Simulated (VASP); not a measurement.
Wanted: the native input for a VASP 6.6.1 run.

* Task: single point
* Functional: PBE
* Potentials or basis: VASP PAW PBE potentials, release 64 (Ag)
* Cutoff: 500 eV
* k mesh: 5 × 5 × 6
* Occupations: methfessel-paxton, width 0.1 eV
* Spin: no spin polarisation
* Dipole correction: no
* Further INCAR settings: ALGO = Normal; EDIFF = 1e-06; NBANDS = 12

The structure of Ag lies in POSCAR:

```
Ag
1.0
    5.9929555100      0.0000000000      0.0000000000
   -2.9964777500      5.1900517100      0.0000000000
    0.0000000000      0.0000000000      3.9159000000
Ag
1
Direct
    0.0000000000      0.0000000000      0.0000000000
```

This isn't the form of Ag at room conditions, which is fcc.

The input as run:

INCAR

```
ALGO = Normal
EDIFF = 1E-6
ENCUT = 500
GGA = PE
GGA_COMPAT = F
ISIF = 2
ISMEAR = 1
LASPH = T
LCHARG = F
LREAL = F
LWAVE = F
NBANDS = 12
NELM = 120
PREC = Accurate
SIGMA = 0.1
```

KPOINTS

```
k-points
0
Gamma
  5 5 6
```

Potentials or basis: VASP PAW PBE potentials, release 64 (Ag).

Command:

```bash
$ cat potpaw_PBE.64/Ag/POTCAR > POTCAR
$ mpirun -np 1 vasp_std > vasp.out
```

Results of the run:

```
Pressure               : -0.9 GPa
Band gap on the k mesh : zero (an odd number of electrons rules out a gap without spin polarisation)
```

Wall time 15 s on 1 thread of Intel(R) Xeon(R) Platinum 8375C CPU @ 2.90GHz (Ice Lake), on a shared host, peak memory 0.24 GiB.
